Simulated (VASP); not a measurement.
# Gd (Pm-3m) in VASP: single point with PBEsol

Aim: the single point of Gd with PBEsol.

Everything below comes from runs of VASP 6.6.1. Logs are shortened: lines on timing, memory, paths and dates and some standing lists are left out, and cuts for length are marked.

### Step 1. The cell of the first run

Symmetry: Pm-3m, No. 221, cubic system. Conventional cell: a = 2.623 Å, b = 2.623 Å, c = 2.623 Å, α = 90.00°, β = 90.00°, γ = 90.00°. Gd (site symmetry m-3m) has 6 Gd at 2.62 Å within 3.5 Å.

This isn't the form of Gd at room conditions, which is hcp.

### Step 2. Single point, PBEsol

The input, INCAR:

```
PREC = Accurate
ENCUT = 690
EDIFF = 1E-6
ISMEAR = -1
SIGMA = 0.13605693000000002
LREAL = False
LASPH = True
NELM = 300
ALGO = All
ISIF = 2
LWAVE = False
LCHARG = True
GGA = PS
LVHAR = True
NBANDS = 15
GGA_COMPAT = False
LMAXMIX = 6
ISEARCH = 1
KPAR = 4
```

The input, KPOINTS:

```
Automatic mesh
0
Gamma
  12 12 12
```

The input, POSCAR:

```
Gd
1.0
    2.6228266213      0.0000000000      0.0000000000
    0.0000000000      2.6228266213      0.0000000000
    0.0000000000      0.0000000000      2.6228266213
Gd
1
Direct
    0.0000000000      0.0000000000      0.0000000000
```

Potentials or basis: VASP PAW PBE potentials, release 64 (Gd).

Started as:

```bash
$ cat potpaw_PBE.64/Gd/POTCAR > POTCAR
$ mpirun -np 4 vasp_std > vasp.out
```

OUTCAR:

```text
PREC = Accurate
   ENCUT = 690
   EDIFF = 1E-6
   ISMEAR = -1
   LREAL = False
   LASPH = True
   NELM = 300
   ISIF = 2
   GGA = PS

 ion  position               nearest neighbor table
   1  0.000  0.000  0.000-

  LATTYP: Found a simple cubic cell.
 ALAT       =     2.6228266213

  Lattice vectors:

 A1 = (   2.6228266213,   0.0000000000,   0.0000000000)
 A2 = (   0.0000000000,   2.6228266213,   0.0000000000)
 A3 = (   0.0000000000,   0.0000000000,   2.6228266213)

Analysis of symmetry for initial positions (statically):
=====================================================================
 Subroutine PRICEL returns:
 Original cell was already a primitive cell.

 Routine SETGRP: Setting up the symmetry group for a
 simple cubic supercell.

 Subroutine GETGRP returns: Found 48 space group operations
 (whereof 48 operations were pure point group operations)
 out of a pool of 48 trial point group operations.

The static configuration has the point symmetry O_h .

Analysis of symmetry for dynamics (positions and initial velocities):
=====================================================================
 Subroutine PRICEL returns:
 Original cell was already a primitive cell.

 Routine SETGRP: Setting up the symmetry group for a
 simple cubic supercell.

 Subroutine GETGRP returns: Found 48 space group operations
 (whereof 48 operations were pure point group operations)
 out of a pool of 48 trial point group operations.

The dynamic configuration has the point symmetry O_h .

 Subroutine INISYM returns: Found 48 space group operations
 (whereof 48 operations are pure point group operations),
 and found     1 'primitive' translations

----------------------------------------------------------------------------------------

                                     Primitive cell

  volume of cell :      18.0430

  direct lattice vectors                    reciprocal lattice vectors
     2.622826621  0.000000000  0.000000000     0.381268053  0.000000000  0.000000000
     0.000000000  2.622826621  0.000000000     0.000000000  0.381268053  0.000000000
     0.000000000  0.000000000  2.622826621     0.000000000  0.000000000  0.381268053

  length of vectors
     2.622826621  2.622826621  2.622826621     0.381268053  0.381268053  0.381268053

  position of ions in fractional coordinates (direct lattice)
     0.000000000  0.000000000  0.000000000

  ion indices of the primitive-cell ions
   primitive index   ion index
                 1           1

----------------------------------------------------------------------------------------

 KPOINTS: Automatic mesh

Automatic generation of k-mesh.
 Grid dimensions read from file:
 generate k-points for:   12   12   12

 Generating k-lattice:

  Cartesian coordinates                     Fractional coordinates (reciprocal lattice)
     0.031772338  0.000000000  0.000000000     0.083333333  0.000000000  0.000000000
     0.000000000  0.031772338  0.000000000     0.000000000  0.083333333  0.000000000
     0.000000000  0.000000000  0.031772338     0.000000000  0.000000000  0.083333333

  Length of vectors
     0.031772338  0.031772338  0.031772338

  Shift w.r.t. Gamma in fractional coordinates (k-lattice)
     0.000000000  0.000000000  0.000000000

 Subroutine IBZKPT returns following result:
 ===========================================

 Found     84 irreducible k-points:

 Following reciprocal coordinates:
            Coordinates               Weight
  0.000000  0.000000  0.000000      1.000000
  0.083333  0.000000  0.000000      6.000000
  0.166667  0.000000  0.000000      6.000000
  0.250000  0.000000  0.000000      6.000000
  0.333333  0.000000  0.000000      6.000000
  0.416667  0.000000  0.000000      6.000000
[... 16 lines left out ...]
  0.333333  0.333333  0.000000     12.000000
  0.416667  0.333333  0.000000     24.000000
 [... further k-points ...]
   k-points           NKPTS =     84   k-points in BZ     NKDIM =     84   number of bands    NBANDS=     15
   number of dos      NEDOS =    301   number of ions     NIONS =      1
   total plane-waves  NPLWV =  13824
   dimension x,y,z NGX =    24 NGY =   24 NGZ =   24
   dimension x,y,z NGXF=    48 NGYF=   48 NGZF=   48
   ions per type =               1
   NGX,Y,Z   is equivalent  to a cutoff of  15.21, 15.21, 15.21 a.u.
   NGXF,Y,Z  is equivalent  to a cutoff of  30.42, 30.42, 30.42 a.u.
 SYSTEM =  unknown system
   PREC   = accura    normal or accurate (medium, high low for compatibility)
   ISTART =      0    job   : 0-new  1-cont  2-samecut
   ICHARG =      2    charge: 1-file 2-atom 10-const
   ISPIN  =      1    spin polarized calculation?
   LNONCOLLINEAR =      F non collinear calculations
   LSORBIT =      F    spin-orbit coupling
   LASPH  =      T    aspherical Exc in radial PAW
   ENCUT  =  690.0 eV  50.71 Ry    7.12 a.u.   5.62  5.62  5.62*2*pi/ulx,y,z
   NELM   =    300;   NELMIN=  2; NELMDL= -5     # of ELM steps
   EDIFF  = 0.1E-05   stopping-criterion for ELM
   LREAL  =      F    real-space projection
   EDIFFG = 0.1E-04   stopping-criterion for IOM
   NSW    =      0    number of steps for IOM
   IBRION =     -1    ionic relax: 0-MD 1-quasi-New 2-CG
   NFREE  =      0    steps in history (QN), initial steepest desc. (CG)
   ISIF   =      2    stress and relaxation
   ISYM   =      2    0-nonsym 1-usesym 2-fastsym
   POTIM  = 0.5000    time-step for ionic-motion
   TEBEG  =    0.0;   TEEND  =   0.0 temperature during run
   PSTRESS=    0.0 pullay stress
   NELECT =      18.0000    total number of electrons
   NUPDOWN=      -1.0000    fix difference up-down
   EMIN   =  10.00;   EMAX   =-10.00  energy-range for DOS
   EFERMI =   0.00;   METHOD = LEGACY
   ISMEAR =    -1;   SIGMA  =   0.14  broadening in eV -4-tet -1-fermi 0-gaus
   EFERMI_NEDOS =   21; number of points for ismear=-14 and -15
   IALGO  =     58    algorithm
   IMIX   =      4    mixing-type and parameters
     AMIX     =   0.40;   BMIX     =  1.00
     AMIX_MAG =   1.60;   BMIX_MAG =  1.00
  volume/ion in A,a.u.               =      18.04       121.76
  Fermi-wavevector in a.u.,A,eV,Ry     =   1.635797  3.091208 36.406904  2.675832
  Thomas-Fermi vector in A             =   2.727210
   LORBIT       =      0    0 simple, 1 ext, 2 COOP (PROOUT), +10 PAW based schemes
   GGA     = PS    functional components
   LHFCALC =     F    Hartree Fock is set to
   AEXX    =    0.0000 exact exchange contribution
   IVDW    =     0    specifies the selected vdW correction
   LEPSILON=     F    determine dielectric tensor
   LRPA    =     F    only Hartree local field effects (RPA)
 non-spin polarized calculation
  energy-cutoff  :      690.00
  volume of cell :       18.04
 maximum number of plane-waves:       768
 NGX is ok and might be reduce to    24

 number of electron      18.0000003 magnetization

 Free energy of the ion-electron system (eV)
  ---------------------------------------------------
  ext. energy  EPLUGINS =         0.00000000
  ---------------------------------------------------
  free energy    TOTEN  =        -5.22959348 eV

  energy without entropy =       -4.53109137  energy(sigma->0) =       -4.88034242

 E-fermi :   5.6833     XC(G=0): -13.1919

 val. band max:        5.6797930105   @ k =   0.2500   0.2500   0.0833
 cond. band min:       5.6843609890   @ k =   0.5000   0.4167   0.4167
 fundamental gap:      0.0045679785
 Fermi energy:         5.6833181152

 k-point     1 :       0.0000    0.0000    0.0000
  band No.  band energies     occupation
      1     -37.4496      2.00000
      2     -12.6566      2.00000
      3     -12.6566      2.00000
      4     -12.6566      2.00000
      5       2.1581      2.00000
      6       4.2003      1.99996
      7       4.2003      1.99996
      8       5.4138      1.75895
      9       5.4138      1.75893
     10       5.4138      1.75892
     11       5.7931      0.61972
     12       5.7931      0.61968
     13       5.7931      0.61967
     14       5.9579      0.23576
     15      18.1861      0.00000

 k-point     2 :       0.0833    0.0000    0.0000
  band No.  band energies     occupation
      1     -37.4022      2.00000
      2     -13.1072      2.00000
      3     -12.6187      2.00000
      4     -12.6187      2.00000
      5       2.4732      2.00000
      6       4.2528      1.99995
      7       4.5600      1.99948
      8       5.4248      1.74127
      9       5.4293      1.73361
     10       5.4293      1.73357
     11       5.8030      0.58885
     12       5.8030      0.58881
     13       5.9309      0.28030
     14       5.9480      0.25140
     15      17.3080      0.00000

 k-point     3 :       0.1667    0.0000    0.0000
  band No.  band energies     occupation
      1     -37.2699      2.00000
      2     -14.2073      2.00000
      3     -12.5136      2.00000
      4     -12.5136      2.00000
      5       3.0582      2.00000
      6       4.3944      1.99985
      7       5.1783      1.95256
      8       5.4625      1.67220
      9       5.4719      1.65271
     10       5.4719      1.65265
     11       5.8363      0.49259
     12       5.8363      0.49249
     13       5.9210      0.29833
     14       6.8347      0.00042
     15      15.5430      0.00000
[... 343 lines left out ...]
 k-point    23 :       0.3333    0.3333    0.0000
  band No.  band energies     occupation
      1     -36.3349      2.00000
      2     -16.0567      2.00000
      3     -15.9475      2.00000
      4     -11.7960      2.00000
      5       3.1344      2.00000
      6       4.8270      1.99633
      7       5.0682      1.97862
      8       5.6222      1.22371
      9       5.6674      1.06142
     10       5.8660      0.41597
     11       6.0911      0.09558
     12       6.1275      0.07396
     13       6.9826      0.00014
     14      13.1871      0.00000
     15      13.7645      0.00000

 k-point    24 :       0.4167    0.3333    0.0000
  band No.  band energies     occupation
      1     -36.1885      2.00000
      2     -16.7436      2.00000
      3     -15.8306      2.00000
      4     -11.6884      2.00000
      5       2.4570      2.00000
      6       4.8806      1.99457
      7       5.0218      1.98475
      8       5.6288      1.20050
      9       5.7038      0.92771
     10       5.9293      0.28320
     11       5.9534      0.24274
     12       6.1580      0.05959
     13       7.2718      0.00002
     14      12.4580      0.00000
     15      13.7849      0.00000

 [... further k-points ...]

------------------------ aborting loop because EDIFF is reached ----------------------------------------

  FORCE on cell =-STRESS in cart. coord.  units (eV):
  Direction    XX          YY          ZZ          XY          YZ          ZX
  --------------------------------------------------------------------------------------
  -------------------------------------------------------------------------------------
  Total        0.1021097      0.1021097      0.1021097     -0.0000000      0.0000000     -0.0000000
  in kB        9.0671110      9.0671110      9.0671110     -0.0000000      0.0000000     -0.0000000
  external PRESSURE =       9.0671110 kB  Pullay stress =       0.0000000 kB

 VOLUME and BASIS-vectors are now :
 -----------------------------------------------------------------------------
  energy-cutoff  :      690.00
  volume of cell :       18.04
      direct lattice vectors                 reciprocal lattice vectors
     2.622826621  0.000000000  0.000000000     0.381268053  0.000000000  0.000000000
     0.000000000  2.622826621  0.000000000     0.000000000  0.381268053  0.000000000
     0.000000000  0.000000000  2.622826621     0.000000000  0.000000000  0.381268053

 POSITION                                       TOTAL-FORCE (eV/Angst)
 -----------------------------------------------------------------------------------
      0.00000      0.00000      0.00000         0.000000      0.000000      0.000000
 -----------------------------------------------------------------------------------
    total drift:                                0.000000     -0.000000      0.000000

  FREE ENERGIE OF THE ION-ELECTRON SYSTEM (eV)
  ---------------------------------------------------
  free  energy   TOTEN  =        -5.2295934793 eV

  energy  without entropy=       -4.5310829821  energy(sigma->0) =       -4.88033823
```

Run time: 80 s. Hardware: 4 MPI ranks of Intel Xeon Platinum 8259CL at 2.50GHz (Skylake/Cascade Lake), shared host; peak memory 0.19 GiB.

Results:

* Free energy: -5.2296 eV
* Pressure: 0.9 GPa
* Band gap on the k mesh: zero (bands 9 and 10 overlap by 0.40 eV)

Caveat: the PAW data sets were made with another functional, which shifts forces and pressure a little; spin-orbit coupling is left out, which moves the levels of the heavy elements; the run has no spin polarisation; semilocal functionals describe open f shells poorly, which spoils levels, moments and volumes. Spin polarisation is off, so any magnetic state and its effect on volume and gap are missing.
